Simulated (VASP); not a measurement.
Set up this calculation in VASP 6.6.1, as the native input.

```yaml
Task: single point
Functional: PBE
Potentials_or_basis: VASP PAW PBE potentials, release 64 (Cs_sv, Sc_sv)
Cutoff: 500 eV
k_mesh: 3 × 3 × 2
Occupations: gaussian, width 0.2 eV
Spin: no spin polarisation
Dipole_correction: no
Further_INCAR_settings: ALGO = Normal; EDIFF = 1e-06; NBANDS = 32
```

The structure of Cs3Sc2 lies in POSCAR:

```
Cs3Sc2
1.0
    4.9904106906      0.0000000000      0.0000000000
    0.0000000000      4.9904106906      0.0000000000
    0.0000000000      0.0000000000     11.3003966538
Cs Sc
3 2
Direct
    0.0000000000      0.0000000000      0.8734195052
    0.5000000000      0.0000000000      0.2663794236
    0.0000000000      0.5000000000      0.2663794236
    0.5000000000      0.5000000000      0.5796644706
    0.0000000000      0.0000000000      0.5493522771
```

The cell was generated, and may not be a known phase.

The input as run:

INCAR

```
PREC = Accurate
ENCUT = 500
EDIFF = 1E-6
ISMEAR = 0
SIGMA = 0.2
LREAL = F
LASPH = T
NELM = 120
ALGO = Normal
ISIF = 2
LWAVE = F
LCHARG = T
GGA = PE
LELF = T
LVHAR = T
NBANDS = 32
GGA_COMPAT = F
```

KPOINTS

```
regular mesh
0
Gamma
  3 3 2
```

Potentials or basis: VASP PAW PBE potentials, release 64 (Cs_sv, Sc_sv).

The run is started by

```bash
$ cat potpaw_PBE.64/Cs_sv/POTCAR potpaw_PBE.64/Sc_sv/POTCAR > POTCAR
$ mpirun -np 1 vasp_std > vasp.out
```

It gave:

* Pressure: 0.2 GPa
* Largest force: 0.042 eV/Å
* Band gap on the k mesh: zero (an odd number of electrons rules out a gap without spin polarisation)

Caveat: the k points lie up to 0.42 Å⁻¹ apart, too coarse for converged energies and pressures of a metal; spin-orbit coupling is left out, which moves the levels of the heavy elements.

It took 110 s on 1 thread of Intel(R) Xeon(R) Processor (Emerald Rapids), with other jobs on the host, peak memory 0.32 GiB.
